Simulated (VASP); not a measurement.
Wanted: the native input for a VASP 6.6.1 run.

| Item | Value |
| --- | --- |
| Task | single point |
| Functional | PBE |
| Potentials or basis | VASP PAW PBE potentials, release 64 (Be, H) |
| Cutoff | 520 eV |
| k mesh | 4 × 4 × 4 |
| Occupations | gaussian, width 0.1 eV |
| Spin | no spin polarisation |
| Dipole correction | no |
| Further INCAR settings | LREAL = Auto; ALGO = Normal; EDIFF = 1e-07; NBANDS = 34 |

The structure of BeH2 lies in POSCAR:

```
BeH2
1.0
    6.4846970300      0.0000000000      0.0000000000
    0.0000000000      6.4846970300      0.0000000000
    0.0000000000      0.0000000000      4.3796957700
Be H
8 16
Direct
    0.3138119800      0.9311950100      0.5000000000
    0.6861880200      0.9311950100      0.0000000000
    0.6861880200      0.0688049900      0.5000000000
    0.9311950100      0.6861880200      0.0000000000
    0.9311950100      0.3138119800      0.5000000000
    0.3138119800      0.0688049900      0.0000000000
    0.0688049900      0.3138119800      0.0000000000
    0.0688049900      0.6861880200      0.5000000000
    0.5000000000      0.0000000000      0.4822043500
    0.2883928500      0.9563611400      0.2781952300
    0.2883928500      0.0436388600      0.7781952300
    0.2058580400      0.7941419600      0.5189235900
    0.7116071500      0.9563611400      0.7781952300
    0.7116071500      0.0436388600      0.2781952300
    0.7941419600      0.7941419600      0.0189235900
    0.5000000000      0.0000000000      0.9822043500
    0.7941419600      0.2058580400      0.5189235900
    0.0000000000      0.5000000000      0.9822043500
    0.9563611400      0.7116071500      0.7781952300
    0.0436388600      0.7116071500      0.2781952300
    0.9563611400      0.2883928500      0.2781952300
    0.0436388600      0.2883928500      0.7781952300
    0.0000000000      0.5000000000      0.4822043500
    0.2058580400      0.2058580400      0.0189235900
```

One way to write it, as run:

INCAR

```
PREC     = Accurate       # precision mode
ENCUT    = 520            # plane-wave cutoff, eV
EDIFF    = 1E-7           # SCF threshold, eV
ISMEAR   = 0              # smearing method
SIGMA    = 0.1            # smearing width, eV
LREAL    = Auto         
LASPH    = True           # aspherical terms in the spheres
NELM     = 80             # most SCF steps
ALGO     = Normal         # electronic algorithm
ISIF     = 2              # what is computed and relaxed
LWAVE    = False          # write WAVECAR
LCHARG   = False          # write CHGCAR
GGA      = PE             # functional
NBANDS   = 34             # bands
```

KPOINTS

```
regular mesh
0
Gamma
  4 4 4
```

Potentials or basis: VASP PAW PBE potentials, release 64 (Be, H).

Launch:

```sh
$ cat potpaw_PBE.64/Be/POTCAR potpaw_PBE.64/H/POTCAR > POTCAR
$ mpirun -np 1 vasp_std > vasp.out
```

It gave:

The pressure is 46.7 GPa and the largest force is 11.132 eV/Å. The band gap on the k mesh is 1.67 eV, indirect (least direct gap 1.78 eV).

Caveat: forces of over 1 eV/Å act on the atoms, so gaps and moduli don't describe the material at rest.

Wall time 2.6 min on 1 thread of Intel(R) Xeon(R) Platinum 8488C (Sapphire Rapids), on a shared host, peak memory 0.3 GiB.
